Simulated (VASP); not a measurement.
Input of a VASP 6.6.1 run:

The input INCAR:

```
SYSTEM = Pb
ALGO     = Normal         ! electronic algorithm
DIPOL    = 0.5 0.5 0.398
EDIFF    = 1E-6           ! SCF threshold, eV
ENCUT    = 400            ! plane-wave cutoff, eV
GGA      = PE             ! functional
GGA_COMPAT= .FALSE.      
IDIPOL   = 3            
ISIF     = 2              ! what is computed and relaxed
ISMEAR   = 1              ! smearing method
LASPH    = .TRUE.         ! aspherical terms in the spheres
LCHARG   = .TRUE.         ! write CHGCAR
LDIPOL   = .TRUE.       
LELF     = .TRUE.         ! ELF
LREAL    = .FALSE.        ! projectors in reciprocal space
LVACPOTAV= .TRUE.       
LVHAR    = .TRUE.       
LWAVE    = .FALSE.        ! write WAVECAR
NBANDS   = 28             ! bands
NELM     = 120            ! most SCF steps
NELMDL   = -8           
PREC     = Accurate       ! precision mode
SIGMA    = 0.1            ! smearing width, eV
```

KPOINTS

```
k-points
0
G
  12 12 1
  0 0 0
```

POSCAR

```
Pb
1.0
    3.6048451665      0.0000000000      0.0000000000
   -1.8024225832      3.1218874909      0.0000000000
    0.0000000000      0.0000000000     24.4218883770
Pb
3
Direct
    0.0000000000      0.0000000000      0.2866281220
    0.6666666667      0.3333333333      0.3958997810
    0.3333333333      0.6666666667      0.5101862829
```

Potentials or basis: VASP PAW PBE potentials, release 64 (Pb_d).

Launch:

```sh
$ cat potpaw_PBE.64/Pb_d/POTCAR > POTCAR
$ mpirun -np 1 vasp_std > vasp.out
```

(1) What does it give for the largest force?

(2) What does it give for the band gap on the k mesh?

Results:

(1) 0.204 eV/Å.

(2) zero (bands 21 and 22 overlap by 3.52 eV).

Caveat: spin-orbit coupling is left out, which moves the levels of the heavy elements.

The PBE single point behind this (3 atoms in its input) took 2.6 min (wall time) on one MPI rank of Intel Xeon (Emerald Rapids). The host was shared with other jobs, which can slow a run.
